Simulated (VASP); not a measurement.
A run of VASP 6.6.1:

File INCAR:

```
ALGO = Normal
EDIFF = 1E-6
ENCUT = 1340
GGA = PE
GGA_COMPAT = False
ISIF = 2
ISMEAR = 0
LASPH = True
LCHARG = True
LELF = True
LREAL = False
LVHAR = True
LWAVE = False
NBANDS = 44
NELM = 120
PREC = Accurate
SIGMA = 0.1
```

File KPOINTS:

```
k-points
0
Gamma
  4 4 4
```

The input POSCAR:

```
CO2
1.0
    5.4970731700      0.0000000000      0.0000000000
    0.0000000000      5.4970731700      0.0000000000
    0.0000000000      0.0000000000      5.4970731700
C O
4 8
Direct
    0.0000000000      0.0000000000      0.0000000000
    0.5000000000      0.0000000000      0.5000000000
    0.5000000000      0.5000000000      0.0000000000
    0.0000000000      0.5000000000      0.5000000000
    0.1225369800      0.1225369800      0.1225369800
    0.3774630100      0.8774630400      0.6225369600
    0.6225369600      0.3774630100      0.8774630400
    0.8774630400      0.6225369600      0.3774630100
    0.8774630400      0.8774630400      0.8774630400
    0.6225369600      0.1225369800      0.3774630100
    0.3774630100      0.6225369600      0.1225369800
    0.1225369800      0.3774630100      0.6225369600
```

Potentials or basis: VASP PAW PBE potentials, release 64 (C_h, O_h).

Launch:

```sh
$ cat potpaw_PBE.64/C_h/POTCAR potpaw_PBE.64/O_h/POTCAR > POTCAR
$ mpirun -np 1 vasp_std > vasp.out
```

Hardware: 1 thread of Intel(R) Xeon(R) Platinum 8375C CPU @ 2.90GHz (Ice Lake) (shared host).

Task: How long does it take, and how much memory?

Result: Run time: 8.7 min on 1 thread of Intel(R) Xeon(R) Platinum 8375C CPU @ 2.90GHz (Ice Lake), on a shared host, peak memory 0.79 GiB. Counts: scf iterations 13, k points 11.
